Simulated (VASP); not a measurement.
# NbSi (rocksalt type): single point with PBE

NbSi (rocksalt type):

```xyz
2
Lattice="0.0000 2.5737 2.5737 2.5737 0.0000 2.5737 2.5737 2.5737 0.0000" Properties=species:S:1:pos:R:3 pbc="T T T"
Nb    0.0000    0.0000    0.0000
Si    2.5737    2.5737    2.5737
```

```json
{
  "Program": "VASP 6.6.1",
  "Task": "single point",
  "Functional": "PBE",
  "Potentials or basis": "VASP PAW PBE potentials, release 64 (Nb_sv, Si)",
  "Cutoff": "520 eV",
  "k mesh": "14 × 14 × 14",
  "Occupations": "fermi-dirac, width 0.05 eV",
  "Spin": "no spin polarisation"
}
```

| Item | Value |
| --- | --- |
| Pressure | -0.2 GPa |
| Band gap on the k mesh | zero (an odd number of electrons rules out a gap without spin polarisation) |

Levels at points of the mesh, in eV from the Fermi level:
```
           k point  band 6  band 7  band 8  band 9  band 10  band 11
(0.00, 0.00, 0.00)   -1.28   -1.28   -1.28   -0.75    -0.75     2.37
(0.50, 0.00, 0.00)   -5.95   -3.23   -3.23    1.25     1.25     2.48
(0.50, 0.50, 0.00)   -3.54   -3.21   -0.01   -0.01     0.31     1.92
```

Wall time 52 s on 1 thread of AMD EPYC 7R43 64-Core Processor (Zen 3), with other jobs on the host, peak memory 0.15 GiB.

Caveat: an odd number of electrons without spin polarisation forces a metal; a magnetic or distorted state may lie lower.
